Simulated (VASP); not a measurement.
Here is a VASP 6.6.1 calculation.

File INCAR:

```
PREC = Accurate
ENCUT = 600
EDIFF = 1E-6
ISMEAR = -1
SIGMA = 0.05
LREAL = F
LASPH = T
NELM = 150
ALGO = Fast
ISIF = 3
LWAVE = F
LCHARG = F
ISPIN = 2
MAGMOM = 3 3 0 0 0 0
LORBIT = 11
LMAXMIX = 4
GGA = PS
IBRION = 2
NSW = 60
EDIFFG = -0.01
PSTRESS = 200.0
```

Contents of KPOINTS:

```
Automatic mesh
0
Gamma
  6 6 9
```

File POSCAR:

```
CrO2
1.0
    4.4210000000      0.0000000000      0.0000000000
    0.0000000000      4.4210000000      0.0000000000
    0.0000000000      0.0000000000      2.9170000000
Cr O
2 4
Direct
    0.5000000000      0.5000000000      0.5000000000
    0.0000000000      0.0000000000      0.0000000000
    0.8010000000      0.1990000000      0.5000000000
    0.6990000000      0.6990000000      0.0000000000
    0.1990000000      0.8010000000      0.5000000000
    0.3010000000      0.3010000000      0.0000000000
```

Potentials or basis: VASP PAW PBE potentials, release 64 (Cr_pv, O).

Launch:

```sh
$ cat potpaw_PBE.64/Cr_pv/POTCAR potpaw_PBE.64/O/POTCAR > POTCAR
$ mpirun -np 1 vasp_std > vasp.out
```

Q: Estimate the net moment.

A: 4.00 μB per cell.

Q: What does it give for the relaxed cell?

A: a = 4.284 Å, b = 4.284 Å, c = 2.842 Å, α = 90.00°, β = 90.00°, γ = 90.00°.

Q: Estimate the relaxed volume.

A: 8.69 Å³/atom.

Final structure:
```
Cr O
1.0
     4.28361    0.00000    0.00000
     0.00000    4.28361    0.00000
     0.00000    0.00000    2.84248
Cr O
2 4
Direct
  0.50000 0.50000 0.50000
  0.00000 0.00000 0.00000
  0.80209 0.19791 0.50000
  0.69791 0.69791 0.00000
  0.19791 0.80209 0.50000
  0.30209 0.30209 0.00000
```

Caveat: the cell is relaxed towards a set pressure, so the run minimises the enthalpy, not the energy; the PAW data sets were made with another functional, which shifts forces and pressure a little.

Time and hardware: the PBEsol cell relaxation behind this (6 atoms in its input) took 29 min of wall time on one MPI rank of virtual AMD Turin. The host was shared with other jobs, which can slow a run.
